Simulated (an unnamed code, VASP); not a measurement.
## One calculation of Na, two programs

```
Na
1.0
     3.20905    0.00000    0.00000
     0.00000    3.20905    0.00000
     0.00000    0.00000    3.20905
Na
1
Direct
  0.00000 0.00000 0.00000
```

Alike in both runs: task single point; functional LDA; k mesh 11 × 11 × 11; occupations fermi-dirac, width 0.1 eV; no spin polarisation.

|  | VASP | unnamed code |
| --- | --- | --- |
| version | VASP 6.6.1 | unnamed code |
| potentials or method | VASP PAW LDA potentials, release 64 (Na_pv), cutoff 520 eV | plane waves (420 eV) with PAW, scalar-relativistic |
| valence electrons in the cell | 7 | 9 |

The unnamed code gave:

* pressure (GPa): 0.7

Question: Estimate VASP's values.

Answer: Pressure (GPa): 0.6.

LDA's correlation is that of Perdew and Zunger in VASP and of Perdew and Wang (1992) in the unnamed code. VASP's potentials hold 7 valence electrons a cell and the unnamed code's 9, so a difference there can come from the potentials and not from the codes.

Cost of the runs:

- unnamed code: 0.72 s of wall time on 2 threads of an Intel Xeon Platinum 8259CL (Skylake/Cascade Lake), started by `dft run input.yaml --threads 2 --pin off --max-ram 5120MiB --backend cpu --events-out ev --progress --plain --runs-dir out`.

Each run was timed once on a shared host, so it is rough. A time includes anything else that the run computed. The unnamed code was a development build.
